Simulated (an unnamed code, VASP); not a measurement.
# Two plane-wave programs on MgO

```
Mg O
1.0
     0.00000    2.08165    2.08165
     2.08165    0.00000    2.08165
     2.08165    2.08165    0.00000
Mg O
1 1
Direct
  0.00000 0.00000 0.00000
  0.50000 0.50000 0.50000
```

Alike in both runs: task relaxation of cell and atoms; functional LDA; k mesh 8 × 8 × 8; occupations gaussian, width 0.02 eV; no spin polarisation.

|  | VASP | unnamed code |
| --- | --- | --- |
| version | VASP 6.6.1 | unnamed code |
| potentials or method | VASP PAW LDA potentials, release 64 (Mg, O), cutoff 600 eV | scalar-relativistic, plane waves, PAW |
| valence electrons in the cell | 8 | 16 |

|  | VASP | unnamed code | unnamed code less VASP |
| --- | --- | --- | --- |
| gap on the k mesh at the Fermi level, each at its own relaxed structure (eV) | 5.15 | 5.03 | -0.124 |
| relaxed volume (Å³/atom) | 8.89 | 9.00 | +0.111 |
| relaxed cell length with the largest relative difference (Å) | 2.930 | 2.942 | +0.0121 |

LDA's correlation is that of Perdew and Zunger in VASP and of Perdew and Wang (1992) in the unnamed code. VASP's potentials hold 8 valence electrons a cell and the unnamed code's 16, so a difference there can come from the potentials and not from the codes.

Cost of the runs:

- unnamed code: 1.7 s of wall time on 2 threads of an Intel Xeon at 2.3 GHz, started by `dft run input.yaml --threads 2 --pin off --max-ram 6144MiB --backend cpu --events-out ev --progress --plain --runs-dir out`.

Each run was timed once on a host shared with other jobs, which can slow it. The unnamed code's time covers its whole relaxation, of 4 steps. The unnamed code was a development build.
